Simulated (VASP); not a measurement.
Runs of VASP 6.6.1 on YSb. The structure is that of space group Fm-3m (No. 225), or close to it. The cells are those of the table. 

```csv
cell,gap on the mesh (eV),pressure (GPa)
"a = 4.288 Å, angles 60.0°, 2 atoms",none,(b)
"a = 4.377 Å, angles 60.0°, 2 atoms",none,-3.7
"a = 4.406 Å, angles 60.0°, 2 atoms",none,-4.8
"a = 4.348 Å, angles 60.0°, 2 atoms",none,(a)
"a = 4.318 Å, angles 60.0°, 2 atoms",none,-1.3
"a = 4.435 Å, angles 60.0°, 2 atoms",none,-5.7
```

Alike in all rows: task single point; level LDA; potentials or basis VASP PAW LDA potentials, release 64 (Y_sv, Sb); no spin polarisation; k mesh 8 × 8 × 8; cutoff (eV) 500; smearing fermi-dirac 0.05 eV.

Q: Estimate the missing entries.

A: (a) -2.6; (b) 0.1.

Caveats: spin-orbit coupling is left out, which moves the levels of the heavy elements; the cell stands under tension (at least some runs).

A k mesh can miss the band edges, and the runs leave out spin-orbit coupling on Sb, Y.

A gap of «none» marks levels without a gap at the run's occupations.

Run times: 6 timed runs behind this (LDA single point; inputs of 2 atoms) needed 9.6 to 20 s of wall time each (median 15 s), on one MPI rank of various AMD EPYC and Intel Xeon processors. Launch command: `mpirun -np 1 vasp_std > vasp.out`. The hosts were shared, so the times are rough.
